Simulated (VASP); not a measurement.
Runs of VASP 6.6.1 on K. The structure is that of space group P6/mmm (No. 191), or close to it. The cells are those of the table. This isn't the form of K at room conditions, which is bcc.

| task | cell | k mesh | gap on the mesh (eV) | pressure (GPa) |
| --- | --- | --- | --- | --- |
| single point | a = 7.651, b = 7.651, c = 4.547 Å, angles 90.0, 90.0, 120.0°, 3 atoms | 5 × 5 × 7 | none | 0.0 |
| single point | a = 7.332, b = 7.332, c = 4.358 Å, angles 90.0, 90.0, 120.0°, 3 atoms | 6 × 6 × 8 | none | 0.5 |
| relaxation of cell and atoms | relaxed from a = 7.387, b = 7.387, c = 4.528 Å, angles 90.0, 90.0, 120.0°, 3 atoms | 5 × 5 × 7 | none | 0.0 |
| single point | a = 7.651, b = 7.651, c = 4.547 Å, angles 90.0, 90.0, 120.0°, 3 atoms | 7 × 7 × 9 | none | 0.0 |
| single point | a = 7.945, b = 7.945, c = 4.722 Å, angles 90.0, 90.0, 120.0°, 3 atoms | 6 × 6 × 8 | none | (a) |
| single point | a = 7.441, b = 7.441, c = 4.423 Å, angles 90.0, 90.0, 120.0°, 3 atoms | 6 × 6 × 8 | none | 0.3 |
| single point | a = 7.548, b = 7.548, c = 4.486 Å, angles 90.0, 90.0, 120.0°, 3 atoms | 6 × 6 × 8 | none | 0.1 |

Alike in all rows: level r2SCAN; potentials or basis VASP PAW PBE potentials, release 64 (K_sv); no spin polarisation; cutoff (eV) 550; smearing fermi-dirac 0.1 eV.

Problem. Estimate the missing entries.

Solution. (a) -0.3.

Caveats: the PAW data sets were made with another functional, which shifts forces and pressure a little.

A gap of «none» marks levels without a gap at the run's occupations.

Wall-clock times with 3 atoms in the input: r2SCAN single point (6 runs), 4.4 to 7.9 min each; r2SCAN cell relaxation, 19 min. They ran on one MPI rank of AMD EPYC 9R45 (Zen 5) or Intel Xeon 6975P-C (Granite Rapids). Launch command: `mpirun -np 1 vasp_std > vasp.out`. The times give a sense of scale, and aren't a controlled comparison. The hosts were shared with other jobs.
